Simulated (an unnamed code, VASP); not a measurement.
**Ga in VASP and in the unnamed code**

POSCAR

```
Ga
1.0
   -1.3751071731      1.3751071731      2.2957117997
    1.3751071731     -1.3751071731      2.2957117997
    1.3751071731      1.3751071731     -2.2957117997
Ga
1
Direct
    0.0000000000      0.0000000000      0.0000000000
```

The input INCAR.step1:

```
ALGO     = Normal         # electronic algorithm
EDIFF    = 1E-5           # SCF threshold, eV
ENCUT    = 520            # plane-wave cutoff, eV
GGA      = PE             # functional
ISIF     = 2              # what is computed and relaxed
ISMEAR   = -1             # smearing method
LASPH    = T              # aspherical terms in the spheres
LCHARG   = F              # write CHGCAR
LREAL    = F              # projectors in reciprocal space
LWAVE    = T              # write WAVECAR
NBANDS   = 12             # bands
NELM     = 100            # most SCF steps
PREC     = Accurate       # precision mode
SIGMA    = 0.05           # smearing width, eV
```

Contents of INCAR.step2:

```
AEXX     = 0.25           # exact-exchange fraction
ALGO     = Normal         # electronic algorithm
EDIFF    = 1E-6           # SCF threshold, eV
ENCUT    = 520            # plane-wave cutoff, eV
GGA      = PE             # functional
ISIF     = 2              # what is computed and relaxed
ISMEAR   = -1             # smearing method
ISTART   = 1            
LASPH    = T              # aspherical terms in the spheres
LCHARG   = F              # write CHGCAR
LHFCALC  = T              # exact exchange
LREAL    = F              # projectors in reciprocal space
LWAVE    = F              # write WAVECAR
NBANDS   = 12             # bands
NELM     = 100            # most SCF steps
PREC     = Accurate       # precision mode
PRECFOCK = Normal       
SIGMA    = 0.05           # smearing width, eV
```

Contents of KPOINTS:

```
k-points
0
Gamma
  6 6 6
```

Contents of input.yaml:

```yaml
crystal:
  lattice:
    - [-1.3751071731, 1.3751071731, 2.2957117997]
    - [1.3751071731, -1.3751071731, 2.2957117997]
    - [1.3751071731, 1.3751071731, -2.2957117997]
  atoms:
    - { symbol: Ga, position: [0.0, 0.0, 0.0] }
hamiltonian:
  xc: pbe0
  pseudopotentials: { kind: paw }
kpoints:
  mp_grid: { grid: [6, 6, 6] }
scf:
  occupations: { method: fermi_dirac, width: 0.05 }
output:
  forces: true
  stress: true
  eigenvalues: true
```

Alike in both runs: task single point; functional PBE0; k mesh 6 × 6 × 6; occupations fermi-dirac, width 0.05 eV; no spin polarisation.

|  | VASP | unnamed code |
| --- | --- | --- |
| version | VASP 6.6.1 | unnamed code |
| potentials or method | VASP PAW PBE potentials, release 64 (Ga_d) | unnamed-code PAW |
| plane-wave cutoff (eV) | 520 | 420 |
| valence electrons in the cell | 13 | 13 |

The unnamed code gave:

* gap on the k mesh at the Fermi level (eV): none
* pressure (GPa): 4.3
* traceless stress, the component that is largest in VASP (GPa): -9.44

Task: What did VASP give for the same quantities?

Result: gap on the k mesh at the Fermi level (eV): none; pressure (GPa): 4.5; traceless stress, the component that is largest in VASP (GPa): -9.45.

A gap of «none» marks a metal or a gap that the smearing closes.

The k mesh is coarse, so the values compare programs but aren't converged.

Run times:

- unnamed code: 11 s of wall time on 2 threads of an AMD EPYC 7R43 (Zen 3), started by `dft run input.yaml --threads 2 --pin off --max-ram 5632MiB --backend cpu --events-out ev --progress --plain --runs-dir out`.

Each run was timed once on a host shared with other jobs, which can slow it. A run may also have computed things that aren't shown. The unnamed code was a development build. These times show the scale of the cost.
